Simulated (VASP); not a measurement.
# As: single point with PBE

System: As, a slab with vacuum.

```
As
1.0
     2.57585    0.00000    0.00000
     0.00000    2.57585    0.00000
     0.00000    0.00000   23.80000
As
1
Direct
  0.00000 0.00000 0.46218
```

```
Program             : VASP 6.6.1
Task                : single point
Functional          : PBE
Potentials or basis : VASP PAW PBE potentials, release 64 (As)
Cutoff              : 400 eV
k mesh              : 12 × 12 × 1
Occupations         : fermi-dirac, width 0.03 eV
Spin                : no spin polarisation
```

The band gap on the k mesh is zero (an odd number of electrons rules out a gap without spin polarisation).

Levels at points of the mesh, in eV from the Fermi level:
```csv
k point,band 1,band 2,band 3,band 4,band 5,band 6,band 7
"(0.00, 0.00, 0.00)",-13.81,-3.47,3.65,4.81,5.12,5.78,5.98
"(0.50, 0.00, 0.00)",-9.82,-5.95,0.05,5.37,8.99,9.47,9.71
"(0.50, 0.50, 0.00)",-5.40,-2.89,-2.89,3.29,4.28,9.66,9.66
```

Run time: 46 s on 1 thread of Intel Xeon 8481C, with other jobs on the host, peak memory 0.22 GiB.

Caveat: an odd number of electrons without spin polarisation forces a metal; a magnetic or distorted state may lie lower.
